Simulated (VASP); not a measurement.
A run of VASP 6.6.1 is set up as follows.

File INCAR:

```
SYSTEM = K2FeO3
PREC = Accurate ; ENCUT = 600
EDIFF = 1E-7 ; ISMEAR = 0
SIGMA = 0.1 ; LREAL = .FALSE.
LASPH = .TRUE. ; NELM = 200
ALGO = Normal ; ISIF = 3
LWAVE = .FALSE. ; LCHARG = .FALSE.
ISPIN = 2 ; MAGMOM = 0 0 4 0 0 0
LORBIT = 11 ; LMAXMIX = 4
GGA = PE ; IBRION = 2
NSW = 90 ; EDIFFG = -0.04
GGA_COMPAT = .FALSE. ; NELMIN = 4
```

File KPOINTS:

```
Automatic mesh
0
G
  3 3 6
  0 0 0
```

Contents of POSCAR:

```
K2FeO3
1.0
    5.9874734300      0.0000000000      0.0000000000
   -2.9937367100      5.1853040900      0.0000000000
    0.0000000000      0.0000000000      3.4724283600
K Fe O
2 1 3
Direct
    0.6666666700      0.3333333300      0.5000000000
    0.3333333300      0.6666666700      0.5000000000
    0.0000000000      0.0000000000      0.5000000000
    0.0000000000      0.5000000000      0.0000000000
    0.5000000000      0.5000000000      0.0000000000
    0.5000000000      0.0000000000      0.0000000000
```

Potentials or basis: VASP PAW PBE potentials, release 64 (K_sv, Fe, O).

Launch:

```console
$ cat potpaw_PBE.64/K_sv/POTCAR potpaw_PBE.64/Fe/POTCAR potpaw_PBE.64/O/POTCAR > POTCAR
$ mpirun -np 1 vasp_std > vasp.out
```

(1) Estimate the space group after relaxing (to 0.1 Å).

(2) Estimate the site moments.

## Answers

(1) P6/mmm (No. 191).

(2) K -0.00; Fe +3.42; O -0.82 μB.

Caveat: the k points lie up to 0.39 Å⁻¹ apart in the final cell; a cell with one magnetic atom can't hold antiferromagnetic order, which such compounds often take.

Run time: the PBE cell relaxation behind this (6 atoms in its input) took 14 min (wall time) on one MPI rank of virtual AMD Turin. The host was shared with other jobs.
